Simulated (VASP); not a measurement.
Ni, 1 atom in the cell. It takes space group Im-3m (No. 229, cubic). The conventional cell has a = 2.802 Å, b = 2.802 Å, c = 2.802 Å, α = 90.00°, β = 90.00°, γ = 90.00°. Within 3.2 Å of Ni (site symmetry m-3m) lie 14 Ni at 2.43 to 2.80 Å. This isn't the form of Ni at room conditions, which is fcc.

* Program: VASP 6.6.1
* Task: single point
* Functional: PBE
* Potentials or basis: VASP PAW PBE potentials, release 64 (Ni)
* Cutoff: 520 eV
* k mesh: 18 × 18 × 18
* Occupations: gaussian, width 0.2 eV
* Spin: collinear spin, ferromagnetic start
* Starting moments: [1.5] μB
* Dipole correction: no
* Further INCAR settings: ALGO = Normal; EDIFF = 1e-06; NBANDS = 15

Potentials or basis: VASP PAW PBE potentials, release 64 (Ni).

Command:

```console
$ cat potpaw_PBE.64/Ni/POTCAR > POTCAR
$ mpirun -np 1 vasp_std > vasp.out
```

Hardware: 1 thread of AMD EPYC 7R13 Processor (Zen 3), on a shared host.

**Question.** Estimate the wall time of this run.

**Answer.** It took 46 s on 1 thread of AMD EPYC 7R13 Processor (Zen 3) (shared host), peak memory 0.13 GiB. Counts: scf iterations 12, k points 195.
